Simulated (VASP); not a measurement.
# GaSb in VASP: notebook

The runs below take GaSb through single point, with PBE+D3(BJ).

Program: VASP 6.6.1. These are calculated values, not measurements. Logs are shortened: lines on timing, memory, paths and dates and some standing lists are left out, and cuts for length are marked.

**1. The cell of the first run**

The cell holds a slab with vacuum, 4 atoms: a = 4.349 Å, b = 4.349 Å, c = 18.910 Å, α = 90.00°, β = 90.00°, γ = 120.00°.

**2. Single point, PBE+D3(BJ) (layers slid over each other, then relaxed in part)**

INCAR reads:

```
SYSTEM = GaSb
ALGO = Normal
DIPOL = 0.5 0.5 0.348
EDIFF = 1E-6
ENCUT = 400
GGA = PE
GGA_COMPAT = .FALSE.
IDIPOL = 3
ISIF = 2
ISMEAR = 0
IVDW = 12
LASPH = .TRUE.
LCHARG = .FALSE.
LDIPOL = .TRUE.
LREAL = .FALSE.
LWAVE = .FALSE.
NBANDS = 26
NELM = 120
NELMDL = -8
PREC = Accurate
SIGMA = 0.05
```

KPOINTS reads:

```
k-points
0
G
  6 6 1
  0 0 0
```

POSCAR reads:

```
GaSb
1.0
    4.3491655207      0.0000000000      0.0000000000
   -2.1745827604      3.7664878262      0.0000000000
    0.0000000000      0.0000000000     18.9102906451
Ga Sb
2 2
Direct
    0.3333333333      0.6666666667      0.2895923633
    0.6666666667      0.7777777778      0.4593184858
    0.6666666667      0.3333333333      0.2379656709
    0.3333333333      1.1111111111      0.4057989158
```

Potentials or basis: VASP PAW PBE potentials, release 64 (Ga_d, Sb).

Command:

```
$ cat potpaw_PBE.64/Ga_d/POTCAR potpaw_PBE.64/Sb/POTCAR > POTCAR
$ mpirun -np 1 vasp_std > vasp.out
```

OUTCAR:

```text
SYSTEM = GaSb
   EDIFF = 1E-6
   ENCUT = 400
   GGA = PE
   ISIF = 2
   ISMEAR = 0
   IVDW = 12
   LASPH = .TRUE.
   LREAL = .FALSE.
   NELM = 120
   NELMDL = -8
   PREC = Accurate
 IVDW          = 12

 ion  position               nearest neighbor table
   1  0.333  0.667  0.290-   3 2.69   3 2.69   3 2.69   4 2.93   4 3.27
   2  0.667  0.778  0.459-   4 2.71   4 2.71   4 2.71
   3  0.667  0.333  0.238-   1 2.69   1 2.69   1 2.69   4 3.42
   4  0.333  0.111  0.406-   2 2.71   2 2.71   2 2.71   1 2.93   1 3.27   3 3.42

  LATTYP: Found a hexagonal cell.
 ALAT       =     4.3491655207
 C/A-ratio  =     4.3480273526

  Lattice vectors:

 A1 = (   4.3491655207,   0.0000000000,   0.0000000000)
 A2 = (  -2.1745827604,   3.7664878262,   0.0000000000)
 A3 = (   0.0000000000,   0.0000000000,  18.9102906451)

Analysis of symmetry for initial positions (statically):
=====================================================================
 Subroutine PRICEL returns:
 Original cell was already a primitive cell.

 Routine SETGRP: Setting up the symmetry group for a
 hexagonal supercell.

 Subroutine GETGRP returns: Found  1 space group operations
 (whereof  1 operations were pure point group operations)
 out of a pool of 24 trial point group operations.

The static configuration has the point symmetry C_1 .

Analysis of symmetry for dynamics (positions and initial velocities):
=====================================================================
 Subroutine PRICEL returns:
 Original cell was already a primitive cell.

 Routine SETGRP: Setting up the symmetry group for a
 hexagonal supercell.

 Subroutine GETGRP returns: Found  1 space group operations
 (whereof  1 operations were pure point group operations)
 out of a pool of 24 trial point group operations.

The dynamic configuration has the point symmetry C_1 .

 Subroutine INISYM returns: Found  1 space group operations
 (whereof  1 operations are pure point group operations),
 and found     1 'primitive' translations

----------------------------------------------------------------------------------------

                                     Primitive cell

  volume of cell :     309.7710

  direct lattice vectors                    reciprocal lattice vectors
     4.349165521  0.000000000  0.000000000     0.229929166  0.132749666  0.000000000
    -2.174582760  3.766487826  0.000000000     0.000000000  0.265499332  0.000000000
     0.000000000  0.000000000 18.910290645     0.000000000  0.000000000  0.052881260

  length of vectors
     4.349165521  4.349165521 18.910290645     0.265499332  0.265499332  0.052881260

  position of ions in fractional coordinates (direct lattice)
     0.333333333  0.666666667  0.289592363
     0.666666667  0.777777778  0.459318486
     0.666666667  0.333333333  0.237965671
     0.333333333  0.111111111  0.405798916

  ion indices of the primitive-cell ions
   primitive index   ion index
                 1           1
                 2           2
                 3           3
                 4           4

----------------------------------------------------------------------------------------

 KPOINTS: k-points

Automatic generation of k-mesh.
 Grid dimensions read from file:
 generate k-points for:    6    6    1

 Generating k-lattice:

  Cartesian coordinates                     Fractional coordinates (reciprocal lattice)
     0.038321528  0.022124944  0.000000000     0.166666667 -0.000000000  0.000000000
     0.000000000  0.044249889  0.000000000     0.000000000  0.166666667  0.000000000
     0.000000000  0.000000000  0.052881260     0.000000000  0.000000000  1.000000000

  Length of vectors
     0.044249889  0.044249889  0.052881260

  Shift w.r.t. Gamma in fractional coordinates (k-lattice)
     0.000000000  0.000000000  0.000000000

 Subroutine IBZKPT returns following result:
 ===========================================

 Found     20 irreducible k-points:

 Following reciprocal coordinates:
            Coordinates               Weight
  0.000000  0.000000  0.000000      1.000000
  0.166667 -0.000000  0.000000      2.000000
  0.000000  0.166667  0.000000      2.000000
 -0.166667  0.166667  0.000000      2.000000
  0.333333 -0.000000  0.000000      2.000000
  0.000000  0.333333  0.000000      2.000000
[... 12 lines left out ...]
  0.500000 -0.166667  0.000000      2.000000
  0.333333  0.333333  0.000000      2.000000
   k-points           NKPTS =     20   k-points in BZ     NKDIM =     20   number of bands    NBANDS=     26
   number of dos      NEDOS =    301   number of ions     NIONS =      4
   total plane-waves  NPLWV =  98784
   dimension x,y,z NGX =    28 NGY =   28 NGZ =  126
   dimension x,y,z NGXF=    56 NGYF=   56 NGZF=  252
   ions per type =               2   2
   NGX,Y,Z   is equivalent  to a cutoff of  10.70, 10.70, 11.08 a.u.
   NGXF,Y,Z  is equivalent  to a cutoff of  21.41, 21.41, 22.15 a.u.
 SYSTEM =  GaSb
   PREC   = accura    normal or accurate (medium, high low for compatibility)
   ISTART =      0    job   : 0-new  1-cont  2-samecut
   ICHARG =      2    charge: 1-file 2-atom 10-const
   ISPIN  =      1    spin polarized calculation?
   LNONCOLLINEAR =      F non collinear calculations
   LSORBIT =      F    spin-orbit coupling
   LASPH  =      T    aspherical Exc in radial PAW
   ENCUT  =  400.0 eV  29.40 Ry    5.42 a.u.   7.09  7.09 30.84*2*pi/ulx,y,z
   NELM   =    120;   NELMIN=  2; NELMDL= -8     # of ELM steps
   EDIFF  = 0.1E-05   stopping-criterion for ELM
   LREAL  =      F    real-space projection
   EDIFFG = 0.1E-04   stopping-criterion for IOM
   NSW    =      0    number of steps for IOM
   IBRION =     -1    ionic relax: 0-MD 1-quasi-New 2-CG
   NFREE  =      0    steps in history (QN), initial steepest desc. (CG)
   ISIF   =      2    stress and relaxation
   ISYM   =      2    0-nonsym 1-usesym 2-fastsym
   POTIM  = 0.5000    time-step for ionic-motion
   TEBEG  =    0.0;   TEEND  =   0.0 temperature during run
   PSTRESS=    0.0 pullay stress
   NELECT =      36.0000    total number of electrons
   NUPDOWN=      -1.0000    fix difference up-down
   EMIN   =  10.00;   EMAX   =-10.00  energy-range for DOS
   EFERMI =   0.00;   METHOD = LEGACY
   ISMEAR =     0;   SIGMA  =   0.05  broadening in eV -4-tet -1-fermi 0-gaus
   EFERMI_NEDOS =   21; number of points for ismear=-14 and -15
   IALGO  =     38    algorithm
   IMIX   =      4    mixing-type and parameters
     AMIX     =   0.40;   BMIX     =  1.00
     AMIX_MAG =   1.60;   BMIX_MAG =  1.00
  volume/ion in A,a.u.               =      77.44       522.61
  Fermi-wavevector in a.u.,A,eV,Ry     =   0.798906  1.509713  8.683919  0.638250
  Thomas-Fermi vector in A             =   1.905907
   LORBIT       =      0    0 simple, 1 ext, 2 COOP (PROOUT), +10 PAW based schemes
   GGA     = PE    functional components
   LHFCALC =     F    Hartree Fock is set to
   AEXX    =    0.0000 exact exchange contribution
   IVDW    =    12    specifies the selected vdW correction
   LEPSILON=     F    determine dielectric tensor
   LRPA    =     F    only Hartree local field effects (RPA)
 non-spin polarized calculation
 Gauss-broadening in eV      SIGMA  =   0.05
  energy-cutoff  :      400.00
  volume of cell :      309.77
 maximum number of plane-waves:      5661
   NGX = 15   NGY = 15   NGZ = 61

 dipolmoment           0.000000      0.000000      0.015639 electrons x Angstroem

 number of electron      35.9999972 magnetization

 dipolmoment           0.000000      0.000000     -0.036818 electrons x Angstroem

 Free energy of the ion-electron system (eV)
  ---------------------------------------------------
  ext. energy  EPLUGINS =         0.00000000
  ---------------------------------------------------
  free energy    TOTEN  =       -13.26122797 eV

  energy without entropy =      -13.26114013  energy(sigma->0) =      -13.26118405

 E-fermi :  -1.0005     XC(G=0):  -4.0593

 val. band max:       -1.0948822073   @ k =   0.5000  -0.1667   0.0000
 cond. band min:      -0.9150282392   @ k =   0.0000   0.0000   0.0000
 fundamental gap:      0.1798539681
 Fermi energy:        -1.0005458212

 k-point     1 :       0.0000    0.0000    0.0000
  band No.  band energies     occupation
      1     -15.8481      2.00000
      2     -15.8343      2.00000
      3     -15.8250      2.00000
      4     -15.8094      2.00000
      5     -15.8072      2.00000
      6     -15.7988      2.00000
[... 18 lines left out ...]
     25       3.1387      0.00000
     26       3.3219      0.00000

 k-point     2 :       0.1667   -0.0000    0.0000
  band No.  band energies     occupation
      1     -15.8491      2.00000
      2     -15.8350      2.00000
      3     -15.8251      2.00000
      4     -15.8101      2.00000
      5     -15.8091      2.00000
      6     -15.8012      2.00000
[... 18 lines left out ...]
     25       3.5302      0.00000
     26       3.6220      0.00000

 k-point     3 :       0.0000    0.1667    0.0000
  band No.  band energies     occupation
      1     -15.8460      2.00000
      2     -15.8419      2.00000
      3     -15.8218      2.00000
      4     -15.8139      2.00000
      5     -15.8062      2.00000
      6     -15.7981      2.00000
[... 18 lines left out ...]
     25       3.3659      0.00000
     26       3.5534      0.00000

 k-point     4 :      -0.1667    0.1667    0.0000
  band No.  band energies     occupation
      1     -15.8472      2.00000
      2     -15.8412      2.00000
      3     -15.8216      2.00000
      4     -15.8128      2.00000
      5     -15.8065      2.00000
      6     -15.7990      2.00000
[... 18 lines left out ...]
     25       3.4246      0.00000
     26       3.5439      0.00000
[... 380 lines left out ...]
      1     -15.8587      2.00000
      2     -15.8401      2.00000
      3     -15.8296      2.00000
      4     -15.8148      2.00000
      5     -15.8038      2.00000
      6     -15.7982      2.00000
[... 18 lines left out ...]
     25       4.3965      0.00000
     26       5.0496      0.00000

 k-point    19 :       0.5000   -0.1667    0.0000
  band No.  band energies     occupation
      1     -15.8534      2.00000
      2     -15.8442      2.00000
      3     -15.8291      2.00000
      4     -15.8115      2.00000
      5     -15.8078      2.00000
      6     -15.8025      2.00000
[... 18 lines left out ...]
     25       4.6510      0.00000
     26       4.9313      0.00000

 k-point    20 :       0.3333    0.3333    0.0000
  band No.  band energies     occupation
      1     -15.8598      2.00000
      2     -15.8397      2.00000
      3     -15.8311      2.00000
      4     -15.8144      2.00000
      5     -15.8038      2.00000
      6     -15.7998      2.00000
[... 18 lines left out ...]
     25       4.8295      0.00000
     26       5.1180      0.00000

------------------------ aborting loop because EDIFF is reached ----------------------------------------

 vacuum level on the upper side and lower side of the slab       (xc-potential included)        -0.253         0.086

 Edisp (eV)   -0.93874

 E8    (eV) :    -0.4608

  FORCE on cell =-STRESS in cart. coord.  units (eV):
  Direction    XX          YY          ZZ          XY          YZ          ZX
  --------------------------------------------------------------------------------------
  -------------------------------------------------------------------------------------
  Total      -1.06867    -0.55889    -0.08714     0.08404    -0.27896    -0.29989
  in kB      -5.52733    -2.89063    -0.45071     0.43466    -1.44281    -1.55106
  external pressure =       -2.96 kB  Pullay stress =        0.00 kB

 VOLUME and BASIS-vectors are now :
 -----------------------------------------------------------------------------
  energy-cutoff  :      400.00
  volume of cell :      309.77
      direct lattice vectors                 reciprocal lattice vectors
     4.349165521  0.000000000  0.000000000     0.229929166  0.132749666  0.000000000
    -2.174582760  3.766487826  0.000000000     0.000000000  0.265499332  0.000000000
     0.000000000  0.000000000 18.910290645     0.000000000  0.000000000  0.052881260

 POSITION                                       TOTAL-FORCE (eV/Angst)
 -----------------------------------------------------------------------------------
     -0.00000      2.51099      5.47628        -0.200957     -0.152549      0.012792
      1.20810      2.92949      8.68585         0.088265      0.105853      0.013090
      2.17458      1.25550      4.50000         0.261586      0.227722     -0.016110
      1.20810      0.41850      7.67378        -0.148894     -0.181026     -0.009772
 -----------------------------------------------------------------------------------
    total drift:                                0.000123     -0.000598     -0.003083

  FREE ENERGIE OF THE ION-ELECTRON SYSTEM (eV)
  ---------------------------------------------------
  free  energy   TOTEN  =       -14.1999721558 eV

  energy  without entropy=      -14.1998843175  energy(sigma->0) =      -14.19992824

 vacuum level on the upper side and lower side of the slab         3.165         3.549
```

Wall time 4.3 min (1 thread of Intel Xeon 8481C, shared host); peak memory 0.36 GiB.

Results:

```yaml
Free_energy: -14.2000 eV
Largest_force: 0.347 eV/Å
Band_gap_on_the_k_mesh: zero (bands 18 and 19 overlap by 0.25 eV)
Dispersion_energy_per_atom: -0.235 eV
```

Forces in eV/Å, atoms in the order of the input:
```
Ga  -0.201 -0.153  0.013
Ga   0.088  0.106  0.013
Sb   0.262  0.228 -0.016
Sb  -0.149 -0.181 -0.010
```

Levels at points of the mesh, in eV from the Fermi level:
```
           k point  band 14  band 15  band 16  band 17  band 18  band 19  band 20  band 21  band 22  band 23
(0.00, 0.00, 0.00)    -2.16    -1.11    -0.62    -0.13     0.09     0.58     0.94     1.89     2.98     3.35
(0.50, 0.00, 0.00)    -5.74    -2.57    -2.26    -1.13    -0.63    -0.16     0.53     2.14     3.82     4.40
(0.00, 0.50, 0.00)    -5.73    -2.42    -2.03    -1.67    -1.24     1.04     1.22     1.74     2.76     4.84
(0.50, 0.50, 0.00)    -5.55    -2.66    -2.01    -1.50    -1.15     0.63     1.47     1.92     2.60     4.84
```

Caveat: the cell differs from its parent crystal (layers slid over each other, then relaxed in part); spin-orbit coupling is left out, which moves the levels of the heavy elements.

[end of part 1 of 2]

The gap in the log of VASP goes by the Fermi energy; the results here count the filled bands.